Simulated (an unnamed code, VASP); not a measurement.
**Two plane-wave programs on Al12HO**

```
Al O H
1.0
     5.71430    0.00000    0.00000
     0.00000    5.71430    0.00000
     0.00000    0.00000   22.17502
Al O H
12 1 1
Direct
  0.25000 0.25000 0.18038
  0.25000 0.75000 0.18038
  0.75000 0.25000 0.18038
  0.75000 0.75000 0.18038
  0.00000 0.00000 0.27441
  0.00000 0.50000 0.27441
  0.50000 0.00000 0.27441
  0.50000 0.50000 0.27441
  0.25000 0.25000 0.36866
  0.25000 0.75000 0.36866
  0.75000 0.25000 0.36866
  0.75000 0.75000 0.36866
  0.50000 0.50000 0.39346
  0.58750 0.58750 0.42535
```

Alike in both runs: task single point; functional PBE; k mesh 5 × 5 × 1; occupations gaussian, width 0.1 eV; collinear spin.

```csv
,VASP,unnamed code
version,VASP 6.6.1,unnamed code
potentials or method,"VASP PAW PBE potentials, release 64 (Al, O, H)","scalar-relativistic, plane waves, PAW"
plane-wave cutoff (eV),520,420
valence electrons in the cell,43,43
```

|  | VASP | unnamed code | unnamed code less VASP |
| --- | --- | --- | --- |
| gap on the k mesh at the Fermi level (eV) | none | none | - |
| rms of the force components (eV/Å) | 0.725 | 0.725 | -0.0004 |
| net moment per atom (μB) | 0.00 | 0.00 | 0.000 |

Atom by atom the forces differ by 0.028 eV/Å (rms over components). A gap of «none» marks a metal or a gap that the smearing closes. The unnamed code's warnings: seeded moment not kept.

Time and hardware:

|  | VASP | unnamed code |
| --- | --- | --- |
| wall time | not given | 6.7 s |
| run on | 1 core | 4 threads |
| processor | Intel Xeon 6975P-C (Granite Rapids) | AMD EPYC 9R45 (Zen 5) |
| launch command | `mpirun -np 1 vasp_std > vasp.out` | `dft run input.yaml --threads 4 --pin off --max-ram 12288MiB --backend cpu --events-out ev --progress --plain --runs-dir out` |

Each run was timed once on a shared host, so it is rough. A time includes anything else that the run computed. The unnamed code was a development build.
